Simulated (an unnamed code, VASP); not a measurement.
One calculation of Ti3Al, two programs

```
CELL_PARAMETERS angstrom
2.92754 0.00000 0.00000
-1.46377 2.53533 0.00000
0.00000 0.00000 9.22636
ATOMIC_POSITIONS crystal
Ti 0.66667 0.33333 0.00000
Ti 0.33333 0.66667 0.75059
Ti 0.33333 0.66667 0.24941
Al 0.66667 0.33333 0.50000
```

Alike in both runs: task relaxation of cell and atoms; functional PBE; k mesh 18 × 18 × 6; occupations gaussian, width 0.1 eV; no spin polarisation.

|  | VASP | unnamed code |
| --- | --- | --- |
| version | VASP 6.6.1 | unnamed code |
| potentials or method | VASP PAW PBE potentials, release 64 (Ti_sv, Al) | scalar-relativistic, plane waves, PAW |
| plane-wave cutoff (eV) | 600 | 520 |
| valence electrons in the cell | 39 | 39 |

|  | VASP | unnamed code | unnamed code less VASP |
| --- | --- | --- | --- |
| gap on the k mesh at the Fermi level, each at its own relaxed structure (eV) | none | none | - |
| relaxed volume (Å³/atom) | 17.14 | 17.16 | +0.015 |
| relaxed length of the cell vector where the two differ most in proportion (Å) | 2.929 | 2.930 | +0.0011 |

A gap of «none» marks a metal or a gap that the smearing closes.

Noted on VASP's run: the highest band is partly filled, so the run has too few bands.

Time and hardware:

|  | VASP | unnamed code |
| --- | --- | --- |
| wall time | not given | 43 s |
| run on | 1 core | 4 threads |
| processor | Intel Xeon Platinum 8375C (Ice Lake) | Intel Xeon Platinum 8375C (Ice Lake) |
| launch command | `mpirun -np 1 vasp_std > vasp.out` | `dft run input.yaml --threads 4 --pin off --max-ram 8192MiB --backend cpu --events-out ev --progress --plain --runs-dir out` |

Each run was timed once on a host shared with other jobs, which can slow it. The unnamed code's time covers its whole relaxation, of 4 steps. The unnamed code was a development build.
